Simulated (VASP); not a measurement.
# Si4O7 (a cell with a defect) in VASP: a series of runs, part 2 of 2

VASP 6.6.1. Earlier steps stand in the parts before.

## (3) Single point, PBE

The input, INCAR:

```
SYSTEM = Si4O7
ALGO = Normal
EDIFF = 1E-6
ENCUT = 520
GGA = PE
ISIF = 2
ISMEAR = 0
LASPH = .True.
LCHARG = .True.
LELF = .True.
LREAL = .False.
LVHAR = .True.
LWAVE = .False.
NBANDS = 40
NELM = 60
PREC = Accurate
SIGMA = 0.05
```

The input, KPOINTS:

```
k-points
0
Gamma
  4 4 4
  0 0 0
```

The input, POSCAR:

```
Si4O7
1.0
    5.0799801732      0.0000000000      0.0000000000
    0.0000000000      5.0799801732      0.0000000000
    0.0000000000      0.0000000000      7.0914769300
Si O
4 7
Direct
    0.2944292339      0.2944292339      0.0000000000
    0.2055707661      0.7944292339      0.2500000000
    0.7055707661      0.7055707661      0.5000000000
    0.7944292339      0.2055707661      0.7500000000
    0.4053663613      0.7409644515      0.4248320116
    0.7590355485      0.9053663613      0.6748320116
    0.5946336387      0.2590355485      0.9248320116
    0.7409644515      0.4053663613      0.5751679884
    0.9826438763      0.9524507641      0.2905504174
    0.2590355485      0.5946336387      0.0751679884
    0.0946336387      0.2409644515      0.8251679884
```

Potentials or basis: VASP PAW PBE potentials, release 64 (Si, O).

Started as:

```
cat potpaw_PBE.64/Si/POTCAR potpaw_PBE.64/O/POTCAR > POTCAR
mpirun -np 1 vasp_std > vasp.out
```

OUTCAR:

```text
SYSTEM = Si4O7
   EDIFF = 1E-6
   ENCUT = 520
   GGA = PE
   ISIF = 2
   ISMEAR = 0
   LASPH = .True.
   LREAL = .False.
   NELM = 60
   PREC = Accurate

 ion  position               nearest neighbor table
   1  0.294  0.294  0.000-  11 1.63  10 1.63   7 1.63   4 3.13   2 3.13   2 3.13   4 3.13
   2  0.206  0.794  0.250-   9 1.42   5 1.63  10 1.63   3 3.13   1 3.13   1 3.13   3 3.13
   3  0.706  0.706  0.500-   6 1.63   5 1.63   8 1.63   9 2.40   2 3.13   4 3.13   4 3.13   2 3.13

   4  0.794  0.206  0.750-   7 1.63   8 1.63   6 1.63  11 1.63   1 3.13   3 3.13   3 3.13   1 3.13

   5  0.405  0.741  0.425-   2 1.63   3 1.63
   6  0.759  0.905  0.675-   3 1.63   4 1.63
   7  0.595  0.259  0.925-   4 1.63   1 1.63
   8  0.741  0.405  0.575-   4 1.63   3 1.63
   9  0.983  0.952  0.291-   2 1.42   3 2.40
  10  0.259  0.595  0.075-   2 1.63   1 1.63
  11  0.095  0.241  0.825-   1 1.63   4 1.63

  LATTYP: Found a simple tetragonal cell.
 ALAT       =     5.0799801732
 C/A-ratio  =     1.3959654739

  Lattice vectors:

 A1 = (   5.0799801732,   0.0000000000,   0.0000000000)
 A2 = (   0.0000000000,   5.0799801732,   0.0000000000)
 A3 = (   0.0000000000,   0.0000000000,   7.0914769300)

Analysis of symmetry for initial positions (statically):
=====================================================================
 Subroutine PRICEL returns:
 Original cell was already a primitive cell.

 Routine SETGRP: Setting up the symmetry group for a
 simple tetragonal supercell.

 Subroutine GETGRP returns: Found  1 space group operations
 (whereof  1 operations were pure point group operations)
 out of a pool of 16 trial point group operations.

The static configuration has the point symmetry C_1 .

Analysis of symmetry for dynamics (positions and initial velocities):
=====================================================================
 Subroutine PRICEL returns:
[... 150 lines left out ...]
  Thomas-Fermi vector in A             =   2.252782
   LORBIT       =      0    0 simple, 1 ext, 2 COOP (PROOUT), +10 PAW based schemes
   GGA     = PE    functional components
   LHFCALC =     F    Hartree Fock is set to
   AEXX    =    0.0000 exact exchange contribution
   IVDW    =     0    specifies the selected vdW correction
   LEPSILON=     F    determine dielectric tensor
   LRPA    =     F    only Hartree local field effects (RPA)
 non-spin polarized calculation
 Gauss-broadening in eV      SIGMA  =   0.05
  energy-cutoff  :      520.00
  volume of cell :      183.00
 maximum number of plane-waves:      4954
 NGX is ok and might be reduce to    40

 number of electron      57.9999988 magnetization

 Free energy of the ion-electron system (eV)
  ---------------------------------------------------
  ext. energy  EPLUGINS =         0.00000000
  ---------------------------------------------------
  free energy    TOTEN  =       -79.70665988 eV

  energy without entropy =      -79.70665988  energy(sigma->0) =      -79.70665988

 E-fermi :   2.8327     XC(G=0):  -7.9749

 val. band max:        2.5264660100   @ k =   0.5000   0.5000   0.5000
 cond. band min:       3.1264499101   @ k =   0.0000   0.0000   0.5000
 fundamental gap:      0.5999839001
 Fermi energy:         2.8327197086

 k-point     1 :       0.0000    0.0000    0.0000
  band No.  band energies     occupation
      1     -19.7980      2.00000
      2     -19.0532      2.00000
      3     -18.9170      2.00000
      4     -18.1653      2.00000
      5     -18.0903      2.00000
      6     -17.7621      2.00000
[... 1021 lines left out ...]
     39       9.6137      0.00000
     40       9.8987      0.00000

 [... further k-points ...]
[... 5 lines left out ...]
  --------------------------------------------------------------------------------------
  -------------------------------------------------------------------------------------
  Total       11.0817328      1.9786135     -0.1715780     -8.5723206      4.9696802     -0.4108561
  in kB       97.0191635     17.3225096     -1.5021440    -75.0495788     43.5089197     -3.5969931
  external PRESSURE =      37.6131764 kB  Pullay stress =       0.0000000 kB

 VOLUME and BASIS-vectors are now :
 -----------------------------------------------------------------------------
  energy-cutoff  :      520.00
  volume of cell :      183.00
      direct lattice vectors                 reciprocal lattice vectors
     5.079980173  0.000000000  0.000000000     0.196851162  0.000000000  0.000000000
     0.000000000  5.079980173  0.000000000     0.000000000  0.196851162  0.000000000
     0.000000000  0.000000000  7.091476930     0.000000000  0.000000000  0.141014349

 POSITION                                       TOTAL-FORCE (eV/Angst)
 -----------------------------------------------------------------------------------
      1.49569      1.49569      0.00000        -0.082091     -2.611758      1.462867
      1.04430      4.03568      1.77287         8.859516     -3.240193     -3.585457
      3.58429      3.58429      3.54574         0.714611      0.941815     -0.069605
      4.03568      1.04430      5.31861         0.340838     -0.148508      0.561302
      2.05925      3.76408      3.01269         0.342719     -0.325531     -0.095425
      3.85589      4.59924      4.78556        -0.087149     -0.243312     -0.076334
      3.02073      1.31590      6.55842         0.594086      0.301006     -0.605162
      3.76408      2.05925      4.07879         0.002918      0.453450     -0.592081
      4.99181      4.83843      2.06043        -9.921328      4.036725      3.068840
      1.31590      3.02073      0.53305        -0.411782      0.672744      0.606621
      0.48074      1.22409      5.85166        -0.352339      0.163561     -0.675565
 -----------------------------------------------------------------------------------
    total drift:                                0.000628     -0.000353      0.000135

  FREE ENERGIE OF THE ION-ELECTRON SYSTEM (eV)
  ---------------------------------------------------
  free  energy   TOTEN  =       -79.7066598762 eV

  energy  without entropy=      -79.7066598762  energy(sigma->0) =      -79.70665988
```

OSZICAR:

```text
N       E                     dE             d eps       ncg     rms          rms(c)
DAV:   1     0.376494514745E+03    0.37649E+03   -0.29039E+04  2880   0.129E+03
DAV:   2    -0.585150807870E+02   -0.43501E+03   -0.42437E+03  3552   0.300E+02
DAV:   3    -0.916558061637E+02   -0.33141E+02   -0.32954E+02  3488   0.896E+01
DAV:   4    -0.921400555196E+02   -0.48425E+00   -0.48359E+00  3736   0.117E+01
DAV:   5    -0.921464883269E+02   -0.64328E-02   -0.64318E-02  3616   0.133E+00    0.277E+01
DAV:   6    -0.797880585531E+02    0.12358E+02   -0.51505E+01  3352   0.344E+01    0.132E+01
DAV:   7    -0.797451972488E+02    0.42861E-01   -0.18852E+00  3480   0.673E+00    0.536E+00
DAV:   8    -0.796994277175E+02    0.45770E-01   -0.20476E-01  3696   0.247E+00    0.201E+00
DAV:   9    -0.797023565550E+02   -0.29288E-02   -0.51210E-02  3584   0.140E+00    0.460E-01
DAV:  10    -0.797050879930E+02   -0.27314E-02   -0.55776E-03  3488   0.466E-01    0.231E-01
DAV:  11    -0.797063410732E+02   -0.12531E-02   -0.19486E-03  3480   0.262E-01    0.109E-01
DAV:  12    -0.797065541453E+02   -0.21307E-03   -0.35822E-04  3832   0.144E-01    0.487E-02
DAV:  13    -0.797066434156E+02   -0.89270E-04   -0.92370E-05  3376   0.583E-02    0.140E-02
DAV:  14    -0.797066556775E+02   -0.12262E-04   -0.16704E-05  3688   0.225E-02    0.785E-03
DAV:  15    -0.797066593210E+02   -0.36436E-05   -0.36523E-06  3368   0.137E-02    0.355E-03
DAV:  16    -0.797066598762E+02   -0.55518E-06   -0.75034E-07  2792   0.563E-03
   1 F= -.79706660E+02 E0= -.79706660E+02  d E =-.475639E-18
```

Wall time 8 min (1 thread of Intel Xeon 8259CL, shared host); peak memory 0.39 GiB.

What came out:

- Free energy: -79.7067 eV
- Pressure: 3.8 GPa
- Largest force: 11.142 eV/Å
- Band gap on the k mesh: 0.60 eV

Forces in eV/Å, atoms in the order of the input:
```
Si  -0.082 -2.612  1.463
Si   8.860 -3.240 -3.585
Si   0.715  0.942 -0.070
Si   0.341 -0.149  0.561
O    0.343 -0.326 -0.095
O   -0.087 -0.243 -0.076
O    0.594  0.301 -0.605
O    0.003  0.453 -0.592
O   -9.921  4.037  3.069
O   -0.412  0.673  0.607
O   -0.352  0.164 -0.676
```

Levels at points of the mesh, in eV from the valence-band top:
```csv
k point,band 25,band 26,band 27,band 28,band 29,band 30,band 31,band 32,band 33,band 34
"(0.00, 0.00, 0.00)",-4.06,-4.00,-3.77,-3.33,-1.31,0.89,3.88,4.05,4.56,5.32
"(0.50, 0.00, 0.00)",-4.27,-4.01,-3.85,-3.76,-0.73,0.89,3.16,4.00,5.01,5.21
"(0.00, 0.50, 0.00)",-4.34,-3.89,-3.71,-3.56,-0.18,0.79,2.87,4.35,5.07,5.20
"(0.50, 0.50, 0.00)",-4.28,-4.05,-3.89,-3.68,-0.13,1.31,2.91,3.49,4.36,5.46
"(0.00, 0.00, 0.50)",-3.96,-3.82,-3.71,-3.57,-0.92,0.60,3.57,3.91,4.53,5.22
"(0.50, 0.00, 0.50)",-4.30,-4.11,-3.91,-3.56,-0.93,1.10,3.19,4.11,4.52,5.38
"(0.00, 0.50, 0.50)",-4.26,-3.97,-3.80,-3.39,-0.42,1.05,2.87,4.35,4.72,5.32
"(0.50, 0.50, 0.50)",-4.21,-4.12,-4.03,-3.70,0.00,1.22,2.93,3.48,4.91,5.10
```

Caveat: the cell differs from its parent crystal (atoms taken out, atom 9 moved 0.375 of the way to it and +0.450 Å across, host rigid).

## (4) Single point, PBE

The input, INCAR:

```
SYSTEM = Si4O7
ALGO     = Normal         ! electronic algorithm
EDIFF    = 1E-6           ! SCF threshold, eV
ENCUT    = 520            ! plane-wave cutoff, eV
GGA      = PE             ! functional
ISIF     = 2              ! what is computed and relaxed
ISMEAR   = 0              ! smearing method
LASPH    = .TRUE.         ! aspherical terms in the spheres
LCHARG   = .FALSE.        ! write CHGCAR
LREAL    = .FALSE.        ! projectors in reciprocal space
LWAVE    = .FALSE.        ! write WAVECAR
NBANDS   = 40             ! bands
NELM     = 80             ! most SCF steps
PREC     = Accurate       ! precision mode
SIGMA    = 0.05           ! smearing width, eV
```

The input, KPOINTS:

```
k-points
0
G
  4 4 4
  0 0 0
```

Changes to POSCAR since step 3:

```diff
@@ -16,3 +16,3 @@
     0.7409644515      0.4053663613      0.5751679884
-    0.9826438763      0.9524507641      0.2905504174
+    1.2895362203      1.0270677070      0.1530735913
     0.2590355485      0.5946336387      0.0751679884
```

Potentials or basis: VASP PAW PBE potentials, release 64 (Si, O).

Started as:

```
cat potpaw_PBE.64/Si/POTCAR potpaw_PBE.64/O/POTCAR > POTCAR
mpirun -np 1 vasp_std > vasp.out
```

OUTCAR:

```text
SYSTEM = Si4O7
   EDIFF = 1E-6
   ENCUT = 520
   GGA = PE
   ISIF = 2
   ISMEAR = 0
   LASPH = .TRUE.
   LREAL = .FALSE.
   NELM = 80
   PREC = Accurate

 ion  position               nearest neighbor table
   1  0.294  0.294  0.000-  11 1.63  10 1.63   7 1.63   9 1.74   2 3.13   4 3.13   2 3.13   4 3.13

   2  0.206  0.794  0.250-   9 1.43   5 1.63  10 1.63   3 3.13   1 3.13   1 3.13   3 3.13
   3  0.706  0.706  0.500-   6 1.63   5 1.63   8 1.63   4 3.13   2 3.13   4 3.13   2 3.13
   4  0.794  0.206  0.750-   7 1.63   8 1.63   6 1.63  11 1.63   1 3.13   3 3.13   3 3.13   1 3.13
[... 1261 lines left out ...]
  external PRESSURE =      33.3889831 kB  Pullay stress =       0.0000000 kB

 VOLUME and BASIS-vectors are now :
 -----------------------------------------------------------------------------
  energy-cutoff  :      520.00
  volume of cell :      183.00
      direct lattice vectors                 reciprocal lattice vectors
     5.079980173  0.000000000  0.000000000     0.196851162  0.000000000  0.000000000
     0.000000000  5.079980173  0.000000000     0.000000000  0.196851162  0.000000000
     0.000000000  0.000000000  7.091476930     0.000000000  0.000000000  0.141014349

 POSITION                                       TOTAL-FORCE (eV/Angst)
 -----------------------------------------------------------------------------------
      1.49569      1.49569      0.00000         0.539345     -1.545493      0.434444
      1.04430      4.03568      1.77287        -4.439815     -7.618109      5.588929
      3.58429      3.58429      3.54574         1.850990      0.445599     -1.460272
      4.03568      1.04430      5.31861        -0.153196     -0.063736     -0.000107
      2.05925      3.76408      3.01269         0.439725     -0.407449      0.601516
      3.85589      4.59924      4.78556        -0.029736      0.190780      0.349543
      3.02073      1.31590      6.55842         0.222204      0.293528     -0.174967
      3.76408      2.05925      4.07879        -0.013911     -0.268487      0.049097
      1.47084      0.13750      1.08552         1.835443     11.941723     -5.351160
      1.31590      3.02073      0.53305        -0.283836     -2.952079     -0.407113
      0.48074      1.22409      5.85166         0.032787     -0.016276      0.370091
 -----------------------------------------------------------------------------------
    total drift:                                0.000147     -0.000643     -0.000290

  FREE ENERGIE OF THE ION-ELECTRON SYSTEM (eV)
  ---------------------------------------------------
  free  energy   TOTEN  =       -82.2945936284 eV

  energy  without entropy=      -82.2945936284  energy(sigma->0) =      -82.29459363
```

OSZICAR:

```text
N       E                     dE             d eps       ncg     rms          rms(c)
DAV:   1     0.383662604635E+03    0.38366E+03   -0.29077E+04  2880   0.129E+03
DAV:   2    -0.602701250910E+02   -0.44393E+03   -0.43206E+03  3576   0.302E+02
DAV:   3    -0.941134687897E+02   -0.33843E+02   -0.33683E+02  3480   0.911E+01
DAV:   4    -0.945952987712E+02   -0.48183E+00   -0.48121E+00  3728   0.119E+01
DAV:   5    -0.946019279663E+02   -0.66292E-02   -0.66281E-02  3704   0.135E+00    0.280E+01
DAV:   6    -0.823000337074E+02    0.12302E+02   -0.48615E+01  3320   0.338E+01    0.132E+01
DAV:   7    -0.823107274523E+02   -0.10694E-01   -0.15164E+00  3464   0.562E+00    0.500E+00
DAV:   8    -0.822843573774E+02    0.26370E-01   -0.87573E-02  3744   0.184E+00    0.205E+00
DAV:   9    -0.822915451672E+02   -0.71878E-02   -0.42237E-02  3464   0.127E+00    0.351E-01
DAV:  10    -0.822934304939E+02   -0.18853E-02   -0.28356E-03  3448   0.315E-01    0.184E-01
DAV:  11    -0.822944465793E+02   -0.10161E-02   -0.93142E-04  3400   0.201E-01    0.534E-02
DAV:  12    -0.822945495620E+02   -0.10298E-03   -0.11009E-04  3744   0.803E-02    0.165E-02
DAV:  13    -0.822945874802E+02   -0.37918E-04   -0.47358E-05  3392   0.424E-02    0.134E-02
DAV:  14    -0.822945928189E+02   -0.53387E-05   -0.55507E-06  3512   0.159E-02    0.704E-03
DAV:  15    -0.822945936284E+02   -0.80951E-06   -0.19666E-06  2640   0.819E-03
   1 F= -.82294594E+02 E0= -.82294594E+02  d E =-.453297E-16
```

stdout:

```text
POSCAR found type information on POSCAR SiO
 POSCAR found :  2 types and      11 ions
 scaLAPACK will be used
 LDA part: xc-table for (Slater+PW92), standard interpolation
 POSCAR, INCAR and KPOINTS ok, starting setup
 FFT: planning ... GRIDC
 FFT: planning ... GRID_SOFT
 FFT: planning ... GRID
 WAVECAR not read
 entering main loop
```

It took 7.1 min on 1 thread of Intel Xeon 8259CL, shared host; peak memory 0.38 GiB.

What came out:

- Free energy: -82.2946 eV
- Pressure: 3.3 GPa
- Largest force: 13.214 eV/Å
- Band gap on the k mesh: 2.65 eV

Forces in eV/Å, atoms in the order of the input:
```
Si   0.539 -1.545  0.434
Si  -4.440 -7.618  5.589
Si   1.851  0.446 -1.460
Si  -0.153 -0.064  0.000
O    0.440 -0.407  0.602
O   -0.030  0.191  0.350
O    0.222  0.294 -0.175
O   -0.014 -0.268  0.049
O    1.835 11.942 -5.351
O   -0.284 -2.952 -0.407
O    0.033 -0.016  0.370
```

Caveat: the cell differs from its parent crystal (atoms taken out, atom 9 moved 1.000 of the way to it and -0.450 Å across, host rigid).

## (5) Overview

| cell | gap on the mesh (eV) | pressure (GPa) | largest force (eV/Å) |
| --- | --- | --- | --- |
| as given, atomic positions A | 2.43 | -1.3 | 3.15 |
| as given, atomic positions B | 0.60 | 3.8 | 11.14 |
| as given, atomic positions C | 2.65 | 3.3 | 13.21 |

Alike in all rows: task single point; level PBE; potentials or basis VASP PAW PBE potentials, release 64 (Si, O); no spin polarisation; k mesh 4 × 4 × 4; cutoff (eV) 520; smearing gaussian 0.05 eV.

Total energies depend on the potentials used, so only differences within one code and one set of settings carry meaning.
